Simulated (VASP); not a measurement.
MnPt2, 3 atoms in the cell. It takes space group P-3m1 (No. 164, trigonal). Conventional cell: a = 2.858 Å, b = 2.858 Å, c = 6.533 Å, α = 90.00°, β = 90.00°, γ = 120.00°. Pt (site symmetry 3m) has 3 Mn at 2.64 Å and 9 Pt at 2.86 to 2.91 Å within 3.5 Å. Mn (site symmetry -3m) has 6 Pt at 2.64 Å and 6 Mn at 2.86 Å within 3.5 Å. 

- Program: VASP 6.6.1
- Task: relaxation of cell and atoms
- Functional: PBEsol
- Potentials or basis: VASP PAW PBE potentials, release 64 (Pt, Mn_pv)
- Cutoff: 600 eV
- k mesh: 11 × 11 × 4
- Occupations: fermi-dirac, width 0.05 eV
- Spin: collinear spin, ferromagnetic start
- Starting moments: [0.0, 0.0, 4.0] μB
- Dipole correction: no
- Further INCAR settings: ALGO = Fast; EDIFF = 1e-06; IBRION = 2; EDIFFG = -0.01; NSW = 60; ISIF = 3

Potentials or basis: VASP PAW PBE potentials, release 64 (Pt, Mn_pv).

Launch:

```console
$ cat potpaw_PBE.64/Pt/POTCAR potpaw_PBE.64/Mn_pv/POTCAR > POTCAR
$ mpirun -np 1 vasp_std > vasp.out
```

Hardware: 1 thread of Intel Xeon 8259CL, on a shared host.

Problem. How long does it take, and how much memory?

Solution. It took 11 min on 1 thread of Intel Xeon 8259CL, on a shared host, peak memory 0.29 GiB. Counts: scf iterations 92, k points 58, ion steps 9.
